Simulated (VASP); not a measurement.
# Ge (P6_3mc) in VASP: a series of runs

The runs below take Ge through single point, with LDA.

All numbers are computed with VASP 6.6.1; they aren't measurements. Logs are shortened: lines on timing, memory, paths and dates and some standing lists are left out, and cuts for length are marked.

### Step 1. The cell of the first run

Symmetry: P6_3mc, No. 186, hexagonal system. The conventional cell has a = 3.968 Å, b = 3.968 Å, c = 10.769 Å, α = 90.00°, β = 90.00°, γ = 120.00°. Ge (site symmetry 3m) has 3 Ge at 2.39 Å within 3.2 Å. Within 3.2 Å of Ge (site symmetry 3m) lie 3 Ge at 2.39 Å.

### Step 2. Single point, LDA

INCAR

```
ALGO = Normal ; EDIFF = 1E-6
ENCUT = 520 ; ISIF = 2
ISMEAR = -1 ; LASPH = T
LCHARG = F ; LREAL = F
LWAVE = F ; NBANDS = 36
NELM = 60 ; PREC = Accurate
SIGMA = 0.05
```

KPOINTS

```
k-points
0
Gamma
  8 8 3
```

POSCAR

```
Ge
1.0
    3.9677200192      0.0000000000      0.0000000000
   -1.9838600096      3.4361463317      0.0000000000
    0.0000000000      0.0000000000     10.7689417645
Ge
4
Direct
    0.6666666667      0.3333333333      0.4148480000
    0.3333333333      0.6666666667      0.9148480000
    0.0000000000      0.0000000000      0.4774520000
    0.0000000000      0.0000000000      0.9774520000
```

Potentials or basis: VASP PAW LDA potentials, release 64 (Ge_d).

On the command line:

```
cat potpaw_LDA.64/Ge_d/POTCAR > POTCAR
mpirun -np 1 vasp_std > vasp.out
```

OUTCAR:

```text
EDIFF = 1E-6
   ENCUT = 520
   ISIF = 2
   ISMEAR = -1
   LASPH = T
   LREAL = F
   NELM = 60
   PREC = Accurate

 ion  position               nearest neighbor table
   1  0.667  0.333  0.415-   3 2.39   3 2.39   3 2.39
   2  0.333  0.667  0.915-   4 2.39   4 2.39   4 2.39
   3  0.000  0.000  0.477-   1 2.39   1 2.39   1 2.39
   4  0.000  0.000  0.977-   2 2.39   2 2.39   2 2.39

  LATTYP: Found a hexagonal cell.
 ALAT       =     3.9677200192
 C/A-ratio  =     2.7141385260

  Lattice vectors:

 A1 = (   3.9677200192,   0.0000000000,   0.0000000000)
 A2 = (  -1.9838600096,   3.4361463317,   0.0000000000)
 A3 = (   0.0000000000,   0.0000000000,  10.7689417645)

Analysis of symmetry for initial positions (statically):
=====================================================================
 Subroutine PRICEL returns:
 Original cell was already a primitive cell.

 Routine SETGRP: Setting up the symmetry group for a
 hexagonal supercell.

 Subroutine GETGRP returns: Found 12 space group operations
 (whereof  6 operations were pure point group operations)
 out of a pool of 24 trial point group operations.

The static configuration has the point symmetry C_3v.
 The point group associated with its full space group is C_6v.

Analysis of symmetry for dynamics (positions and initial velocities):
=====================================================================
 Subroutine PRICEL returns:
 Original cell was already a primitive cell.

 Routine SETGRP: Setting up the symmetry group for a
 hexagonal supercell.

 Subroutine GETGRP returns: Found 12 space group operations
 (whereof  6 operations were pure point group operations)
 out of a pool of 24 trial point group operations.

The dynamic configuration has the point symmetry C_3v.
 The point group associated with its full space group is C_6v.

 Subroutine INISYM returns: Found 12 space group operations
 (whereof  6 operations are pure point group operations),
 and found     1 'primitive' translations

----------------------------------------------------------------------------------------

                                     Primitive cell

  volume of cell :     146.8202

  direct lattice vectors                    reciprocal lattice vectors
     3.967720019  0.000000000  0.000000000     0.252033912  0.145511847  0.000000000
    -1.983860010  3.436146332  0.000000000     0.000000000  0.291023694  0.000000000
     0.000000000  0.000000000 10.768941764     0.000000000  0.000000000  0.092859635

  length of vectors
     3.967720019  3.967720019 10.768941764     0.291023694  0.291023694  0.092859635

  position of ions in fractional coordinates (direct lattice)
     0.666666667  0.333333333  0.414848000
     0.333333333  0.666666667  0.914848000
     0.000000000  0.000000000  0.477452000
     0.000000000  0.000000000  0.977452000

  ion indices of the primitive-cell ions
   primitive index   ion index
                 1           1
                 2           2
                 3           3
                 4           4

----------------------------------------------------------------------------------------

 KPOINTS: k-points

Automatic generation of k-mesh.
 Grid dimensions read from file:
 generate k-points for:    8    8    3

 Generating k-lattice:

  Cartesian coordinates                     Fractional coordinates (reciprocal lattice)
     0.031504239  0.018188981  0.000000000     0.125000000  0.000000000  0.000000000
     0.000000000  0.036377962  0.000000000     0.000000000  0.125000000  0.000000000
     0.000000000  0.000000000  0.030953212     0.000000000  0.000000000  0.333333333

  Length of vectors
     0.036377962  0.036377962  0.030953212

  Shift w.r.t. Gamma in fractional coordinates (k-lattice)
     0.000000000  0.000000000  0.000000000

 Subroutine IBZKPT returns following result:
 ===========================================

 Found     20 irreducible k-points:

 Following reciprocal coordinates:
            Coordinates               Weight
  0.000000  0.000000  0.000000      1.000000
  0.125000  0.000000  0.000000      6.000000
  0.250000  0.000000  0.000000      6.000000
  0.375000  0.000000  0.000000      6.000000
  0.500000  0.000000  0.000000      3.000000
  0.125000  0.125000  0.000000      6.000000
[... 12 lines left out ...]
  0.250000  0.250000  0.333333     12.000000
  0.375000  0.250000  0.333333     12.000000
   k-points           NKPTS =     20   k-points in BZ     NKDIM =     20   number of bands    NBANDS=     36
   number of dos      NEDOS =    301   number of ions     NIONS =      4
   total plane-waves  NPLWV =  72000
   dimension x,y,z NGX =    30 NGY =   30 NGZ =   80
   dimension x,y,z NGXF=    60 NGYF=   60 NGZF=  160
   ions per type =               4
   NGX,Y,Z   is equivalent  to a cutoff of  12.57, 12.57, 12.35 a.u.
   NGXF,Y,Z  is equivalent  to a cutoff of  25.14, 25.14, 24.70 a.u.
 SYSTEM =  unknown system
   PREC   = accura    normal or accurate (medium, high low for compatibility)
   ISTART =      0    job   : 0-new  1-cont  2-samecut
   ICHARG =      2    charge: 1-file 2-atom 10-const
   ISPIN  =      1    spin polarized calculation?
   LNONCOLLINEAR =      F non collinear calculations
   LSORBIT =      F    spin-orbit coupling
   LASPH  =      T    aspherical Exc in radial PAW
   ENCUT  =  520.0 eV  38.22 Ry    6.18 a.u.   7.38  7.38 20.02*2*pi/ulx,y,z
   NELM   =     60;   NELMIN=  2; NELMDL= -5     # of ELM steps
   EDIFF  = 0.1E-05   stopping-criterion for ELM
   LREAL  =      F    real-space projection
   EDIFFG = 0.1E-04   stopping-criterion for IOM
   NSW    =      0    number of steps for IOM
   IBRION =     -1    ionic relax: 0-MD 1-quasi-New 2-CG
   NFREE  =      0    steps in history (QN), initial steepest desc. (CG)
   ISIF   =      2    stress and relaxation
   ISYM   =      2    0-nonsym 1-usesym 2-fastsym
   POTIM  = 0.5000    time-step for ionic-motion
   TEBEG  =    0.0;   TEEND  =   0.0 temperature during run
   PSTRESS=    0.0 pullay stress
   NELECT =      56.0000    total number of electrons
   NUPDOWN=      -1.0000    fix difference up-down
   EMIN   =  10.00;   EMAX   =-10.00  energy-range for DOS
   EFERMI =   0.00;   METHOD = LEGACY
   ISMEAR =    -1;   SIGMA  =   0.05  broadening in eV -4-tet -1-fermi 0-gaus
   EFERMI_NEDOS =   21; number of points for ismear=-14 and -15
   IALGO  =     38    algorithm
   IMIX   =      4    mixing-type and parameters
     AMIX     =   0.40;   BMIX     =  1.00
     AMIX_MAG =   1.60;   BMIX_MAG =  1.00
  volume/ion in A,a.u.               =      36.71       247.70
  Fermi-wavevector in a.u.,A,eV,Ry     =   1.187250  2.243578 19.178271  1.409563
  Thomas-Fermi vector in A             =   2.323406
   LORBIT       =      0    0 simple, 1 ext, 2 COOP (PROOUT), +10 PAW based schemes
   GGA     = CA    functional components
   LHFCALC =     F    Hartree Fock is set to
   AEXX    =    0.0000 exact exchange contribution
   IVDW    =     0    specifies the selected vdW correction
   LEPSILON=     F    determine dielectric tensor
   LRPA    =     F    only Hartree local field effects (RPA)
 non-spin polarized calculation
  energy-cutoff  :      520.00
  volume of cell :      146.82
 maximum number of plane-waves:      3983
 NGX is ok and might be reduce to    30

 number of electron      56.0000096 magnetization

 Free energy of the ion-electron system (eV)
  ---------------------------------------------------
  ext. energy  EPLUGINS =         0.00000000
  ---------------------------------------------------
  free energy    TOTEN  =       -18.38584059 eV

  energy without entropy =      -18.38568043  energy(sigma->0) =      -18.38576051

 E-fermi :   0.8807     XC(G=0):  -7.8075

 val. band max:        0.5458936417   @ k =   0.3750   0.2500   0.0000
 cond. band min:       1.2452893764   @ k =   0.3750   0.2500   0.3333
 fundamental gap:      0.6993957347
 Fermi energy:         0.8806858136

 k-point     1 :       0.0000    0.0000    0.0000
  band No.  band energies     occupation
      1     -23.7662      2.00000
      2     -23.7662      2.00000
      3     -23.7662      2.00000
      4     -23.7662      2.00000
      5     -23.7075      2.00000
      6     -23.7075      2.00000
[... 28 lines left out ...]
     35       4.8914      0.00000
     36       4.8914      0.00000

 k-point     2 :       0.1250    0.0000    0.0000
  band No.  band energies     occupation
      1     -23.7743      2.00000
      2     -23.7743      2.00000
      3     -23.7730      2.00000
      4     -23.7730      2.00000
      5     -23.7177      2.00000
      6     -23.7176      2.00000
[... 28 lines left out ...]
     35       5.5061      0.00000
     36       5.5457      0.00000

 k-point     3 :       0.2500    0.0000    0.0000
  band No.  band energies     occupation
      1     -23.7844      2.00000
      2     -23.7843      2.00000
      3     -23.7834      2.00000
      4     -23.7834      2.00000
      5     -23.7330      2.00000
      6     -23.7330      2.00000
[... 28 lines left out ...]
     35       6.8444      0.00000
     36       6.9674      0.00000

 k-point     4 :       0.3750    0.0000    0.0000
  band No.  band energies     occupation
      1     -23.7895      2.00000
      2     -23.7895      2.00000
      3     -23.7846      2.00000
      4     -23.7845      2.00000
      5     -23.7503      2.00000
      6     -23.7502      2.00000
[... 28 lines left out ...]
     35       7.6184      0.00000
     36       7.7967      0.00000

 k-point     5 :       0.5000    0.0000    0.0000
  band No.  band energies     occupation
      1     -23.7913      2.00000
      2     -23.7912      2.00000
      3     -23.7792      2.00000
      4     -23.7792      2.00000
      5     -23.7615      2.00000
      6     -23.7615      2.00000
[... 499 lines left out ...]
 k-point    18 :       0.3750    0.1250    0.3333
  band No.  band energies     occupation
      1     -23.8029      2.00000
      2     -23.8029      2.00000
      3     -23.7752      2.00000
      4     -23.7752      2.00000
      5     -23.7587      2.00000
      6     -23.7587      2.00000
[... 28 lines left out ...]
     35       6.8491      0.00000
     36       7.7109      0.00000

 k-point    19 :       0.2500    0.2500    0.3333
  band No.  band energies     occupation
      1     -23.8105      2.00000
      2     -23.8105      2.00000
      3     -23.7742      2.00000
      4     -23.7742      2.00000
      5     -23.7565      2.00000
      6     -23.7565      2.00000
[... 28 lines left out ...]
     35       6.0555      0.00000
     36       6.3634      0.00000

 k-point    20 :       0.3750    0.2500    0.3333
  band No.  band energies     occupation
      1     -23.8163      2.00000
      2     -23.8163      2.00000
      3     -23.7688      2.00000
      4     -23.7688      2.00000
      5     -23.7638      2.00000
      6     -23.7638      2.00000
[... 28 lines left out ...]
     35       7.1994      0.00000
     36       7.6228      0.00000

------------------------ aborting loop because EDIFF is reached ----------------------------------------

  FORCE on cell =-STRESS in cart. coord.  units (eV):
  Direction    XX          YY          ZZ          XY          YZ          ZX
  --------------------------------------------------------------------------------------
  -------------------------------------------------------------------------------------
  Total       -0.6744189     -0.6744189     -0.8973277      0.0000000      0.0000000      0.0000000
  in kB       -7.3596064     -7.3596064     -9.7921023      0.0000000      0.0000000      0.0000000
  external PRESSURE =      -8.1704384 kB  Pullay stress =       0.0000000 kB

 VOLUME and BASIS-vectors are now :
 -----------------------------------------------------------------------------
  energy-cutoff  :      520.00
  volume of cell :      146.82
      direct lattice vectors                 reciprocal lattice vectors
     3.967720019  0.000000000  0.000000000     0.252033912  0.145511847  0.000000000
    -1.983860010  3.436146332  0.000000000     0.000000000  0.291023694  0.000000000
     0.000000000  0.000000000 10.768941764     0.000000000  0.000000000  0.092859635

 POSITION                                       TOTAL-FORCE (eV/Angst)
 -----------------------------------------------------------------------------------
      1.98386      1.14538      4.46747        -0.000000      0.000000      0.116223
     -0.00000      2.29076      9.85194         0.000000     -0.000000      0.116223
      0.00000      0.00000      5.14165         0.000000     -0.000000     -0.116223
      0.00000      0.00000     10.52612        -0.000000      0.000000     -0.116223
 -----------------------------------------------------------------------------------
    total drift:                                0.000000      0.000001      0.008935

  FREE ENERGIE OF THE ION-ELECTRON SYSTEM (eV)
  ---------------------------------------------------
  free  energy   TOTEN  =       -18.3858405857 eV

  energy  without entropy=      -18.3856804316  energy(sigma->0) =      -18.38576051
```

Wall time 54 s (1 thread of Intel Xeon 6975P-C (Granite Rapids), shared host); peak memory 0.24 GiB.

What came out:

| Item | Value |
| --- | --- |
| Free energy | -18.3858 eV |
| Pressure | -0.8 GPa |
| Largest force | 0.116 eV/Å |
| Band gap on the k mesh | 0.70 eV (least direct gap 0.71 eV) |

Forces on the atoms (eV/Å):
```
Ge   0.000  0.000  0.116
Ge   0.000  0.000  0.116
Ge   0.000  0.000 -0.116
Ge   0.000  0.000 -0.116
```

(Part 1 of 2 ends here.)
